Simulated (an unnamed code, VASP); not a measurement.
## One calculation of Al2Cu, two programs

Contents of INCAR:

```
ALGO = Fast ; EDIFF = 1E-6
ENCUT = 520 ; GGA = PE
ISIF = 2 ; ISMEAR = 0
LASPH = True ; LCHARG = False
LREAL = False ; LWAVE = False
NBANDS = 26 ; NELM = 100
PREC = Accurate ; SIGMA = 0.15
```

Contents of KPOINTS:

```
k-points
0
Gamma
  10 10 10
```

The input POSCAR:

```
Al2Cu
1.0
   -3.0867000000      3.0867000000      2.3924500000
    3.0867000000     -3.0867000000      2.3924500000
    3.0867000000      3.0867000000     -2.3924500000
Al Cu
4 2
Direct
    0.1587211657      0.6587211657      0.8174423314
    0.6587211657      0.8412788343      0.5000000000
    0.8412788343      0.3412788343      0.1825576686
    0.3412788343      0.1587211657      0.5000000000
    0.7500000000      0.7500000000      0.0000000000
    0.2500000000      0.2500000000      0.0000000000
```

Input for the unnamed code:

```yaml
crystal:
  lattice:
    - [-3.0867, 3.0867, 2.39245]
    - [3.0867, -3.0867, 2.39245]
    - [3.0867, 3.0867, -2.39245]
  atoms:
    - { symbol: Al, position: [0.1587211657, 0.6587211657, 0.8174423314] }
    - { symbol: Al, position: [0.6587211657, 0.8412788343, 0.5] }
    - { symbol: Al, position: [0.8412788343, 0.3412788343, 0.1825576686] }
    - { symbol: Al, position: [0.3412788343, 0.1587211657, 0.5] }
    - { symbol: Cu, position: [0.75, 0.75, 0.0] }
    - { symbol: Cu, position: [0.25, 0.25, 0.0] }
basis:
  ecutwfc: 520.0
kpoints:
  mp_grid: { grid: [10, 10, 10] }
hamiltonian:
  xc: pbe
  pseudopotentials: { kind: paw, paw: { folder: soft_1 } }
scf:
  occupations: { method: gaussian, width: 0.15 }
output:
  forces: true
  stress: true
  eigenvalues: true
```

Alike in both runs: task single point; functional PBE; k mesh 10 × 10 × 10; occupations gaussian, width 0.15 eV; no spin polarisation.

```csv
,VASP,unnamed code
version,VASP 6.6.1,unnamed code
potentials or method,"VASP PAW PBE potentials, release 64 (Al, Cu)","scalar-relativistic, plane waves, PAW"
plane-wave cutoff (eV),520,520
valence electrons in the cell,34,50
```

The unnamed code gave:

| Property | Result |
| --- | --- |
| gap on the k mesh at the Fermi level (eV) | none |
| pressure (GPa) | -1.7 |
| traceless stress, the component that is largest in VASP (GPa) | 3.54 |
| rms of the force components (eV/Å) | 0.044 |

**Question.** What did VASP give for the same quantities?

**Answer.** gap on the k mesh at the Fermi level (eV): none; pressure (GPa): -1.6; traceless stress, the component that is largest in VASP (GPa): 3.56; rms of the force components (eV/Å): 0.045.

Atom by atom the forces differ by 0.002 eV/Å (rms over components). A gap of «none» marks a metal or a gap that the smearing closes. The functional is the same, so the differences come from potentials, cutoffs and numerics. VASP's potentials hold 34 valence electrons a cell and the unnamed code's 50, so a difference there can come from the potentials and not from the codes.

Run times:

|  | unnamed code | VASP |
| --- | --- | --- |
| wall time | 3.4 s | not given |
| run on | 4 threads | 1 core |
| processor | Intel Xeon 6975P-C (Granite Rapids) | Intel Xeon Platinum 8488C (Sapphire Rapids) |
| launch command | `dft run input.yaml --threads 4 --pin off --max-ram 8192MiB --backend cpu --events-out ev --progress --plain --runs-dir out` | `mpirun -np 1 vasp_std > vasp.out` |

Each run was timed once on a host shared with other jobs, which can slow it. A run may also have computed things that aren't shown. The unnamed code was a development build. These times show the scale of the cost.
